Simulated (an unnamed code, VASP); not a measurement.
# One calculation of SiC, two programs

File POSCAR:

```
SiC
1.0
    3.0339459400      0.0000000000      0.0000000000
   -1.5169729700      2.6274742600      0.0000000000
    0.0000000000      0.0000000000      4.9803877300
Si C
2 2
Direct
    0.3333333300      0.6666666700      0.0046022700
    0.6666666700      0.3333333300      0.5046022700
    0.3333333300      0.6666666700      0.3803977300
    0.6666666700      0.3333333300      0.8803977300
```

The input INCAR.step1:

```
  PREC = Accurate
  ENCUT = 520
  ISMEAR = -1
  SIGMA = 0.02
  LREAL = False
  LASPH = True
  NELM = 100
  GGA = PE
  ALGO = Normal
  EDIFF = 1E-4
  LWAVE = True
  LCHARG = False
```

Contents of INCAR.step2:

```
  PREC = Accurate
  ENCUT = 520
  EDIFF = 1E-6
  ISMEAR = -1
  SIGMA = 0.02
  LREAL = False
  LASPH = True
  NELM = 100
  ALGO = Normal
  ISIF = 2
  LWAVE = False
  LCHARG = False
  METAGGA = R2SCAN
  LMIXTAU = True
  IBRION = 2
  NSW = 50
  EDIFFG = -0.01
  ISTART = 1
```

KPOINTS

```
Automatic mesh
0
Gamma
  12 12 6
```

Input for the unnamed code:

```yaml
crystal:
  lattice:
    - [3.03394594, 0.0, 0.0]
    - [-1.51697297, 2.62747426, 0.0]
    - [0.0, 0.0, 4.98038773]
  atoms:
    - { symbol: Si, position: [0.33333333, 0.66666667, 0.00460227] }
    - { symbol: Si, position: [0.66666667, 0.33333333, 0.50460227] }
    - { symbol: C, position: [0.33333333, 0.66666667, 0.38039773] }
    - { symbol: C, position: [0.66666667, 0.33333333, 0.88039773] }
  symmetry: { tolerance: 0.0003 }
hamiltonian:
  xc: r2scan
  pseudopotentials: { kind: paw, paw: { folder: soft_1 } }
basis:
  ecutwfc: 500
magnetization:
  spin_polarized: false
scf:
  occupations: { method: fermi_dirac, width: 0.02 }
kpoints:
  mp_grid: { grid: [12, 12, 6], shift: [0, 0, 0] }
  band_path:
    path:
      - [0.0, 0.0, 0.0]
      - [0.5, 0.0, 0.0]
      - [0.33333333, 0.33333333, 0.0]
      - [0.0, 0.0, 0.0]
      - [0.0, 0.0, 0.5]
      - [0.5, 0.0, 0.5]
      - [0.33333333, 0.33333333, 0.5]
      - [0.0, 0.0, 0.5]
      - [0.5, 0.0, 0.5]
      - [0.5, 0.0, 0.0]
      - [0.33333333, 0.33333333, 0.5]
    npoints: 7
output:
  forces: true
  stress: true
  eigenvalues: true
  write_potential: true
  elf: true
  volumetric_format: npy
  dos: { e_range: [-12, 8], de: 0.05 }
relax:
  max_steps: 30
```

Alike in both runs: task relaxation of the atoms; functional r2SCAN; k mesh 12 × 12 × 6; occupations fermi-dirac, width 0.02 eV; no spin polarisation.

|  | VASP | unnamed code |
| --- | --- | --- |
| version | VASP 6.6.1 | unnamed code |
| potentials or method | VASP PAW PBE potentials, release 64 (Si, C) | PAW plane waves |
| plane-wave cutoff (eV) | 520 | 500 |
| valence electrons in the cell | 16 | 16 |

```tsv
	VASP	unnamed code	unnamed code less VASP
gap on the k mesh at the Fermi level, each at its own relaxed structure (eV)	2.60	2.59	-0.009
```

VASP's potentials were made for PBE, not for r2SCAN. The unnamed code's warnings: stress scf threshold loose.

Noted on VASP's run: the relaxation stopped at its first step, so nothing moved.

Run times:

|  | unnamed code | VASP |
| --- | --- | --- |
| wall time | 15 s | not given |
| run on | 2 threads | 1 core |
| processor | Arm Neoverse V1 | Intel Xeon Platinum 8488C (Sapphire Rapids) |
| launch command | `dft run input.yaml --threads 2 --pin off --max-ram 5632MiB --backend cpu --events-out ev --progress --plain --runs-dir out` | `mpirun -np 1 vasp_std > vasp.out` |

Each run was timed once on a shared host, so it is rough. The unnamed code's time covers its whole relaxation, of 2 steps. The unnamed code was a development build.
